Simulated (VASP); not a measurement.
A run of VASP 6.6.1:

File INCAR:

```
SYSTEM = CrGaC6N6
PREC = Accurate ; ENCUT = 520
EDIFF = 1E-6 ; ISMEAR = 0
SIGMA = 0.02 ; LREAL = .FALSE.
LASPH = .TRUE. ; NELM = 150
ALGO = Normal ; ISIF = 2
LWAVE = .FALSE. ; LCHARG = .FALSE.
ISPIN = 2 ; MAGMOM = 2.35 0 0 0 0 0 0 0 0 0 0 0 0 0
LORBIT = 11 ; LMAXMIX = 4
GGA = PE ; NBANDS = 56
```

The input KPOINTS:

```
regular mesh
0
G
  6 6 6
  0 0 0
```

POSCAR

```
CrGaC6N6
1.0
    0.0000000000      5.2407766676      5.2407766676
    5.2407766676      0.0000000000      5.2407766676
    5.2407766676      5.2407766676      0.0000000000
Cr Ga C N
1 1 6 6
Direct
    0.0000000000      0.0000000000      0.0000000000
    0.5000000000      0.5000000000      0.5000000000
    0.8053913180      0.1946086820      0.1946086820
    0.1946086820      0.8053913180      0.1946086820
    0.1946086820      0.1946086820      0.8053913180
    0.1946086820      0.8053913180      0.8053913180
    0.8053913180      0.1946086820      0.8053913180
    0.8053913180      0.8053913180      0.1946086820
    0.6942906036      0.3057093964      0.3057093964
    0.3057093964      0.6942906036      0.3057093964
    0.3057093964      0.3057093964      0.6942906036
    0.3057093964      0.6942906036      0.6942906036
    0.6942906036      0.3057093964      0.6942906036
    0.6942906036      0.6942906036      0.3057093964
```

Potentials or basis: VASP PAW PBE potentials, release 64 (Cr_pv, Ga_d, C, N).

Command:

```sh
$ cat potpaw_PBE.64/Cr_pv/POTCAR potpaw_PBE.64/Ga_d/POTCAR potpaw_PBE.64/C/POTCAR potpaw_PBE.64/N/POTCAR > POTCAR
$ mpirun -np 1 vasp_std > vasp.out
```

Hardware: 1 thread of Oxide Virtual Turin-like Processor (shared host).

Question: Estimate the wall time of this run.

Answer: Wall time 14 min on 1 thread of Oxide Virtual Turin-like Processor, with other jobs on the host, peak memory 0.75 GiB. Counts: scf iterations 19, k points 16.
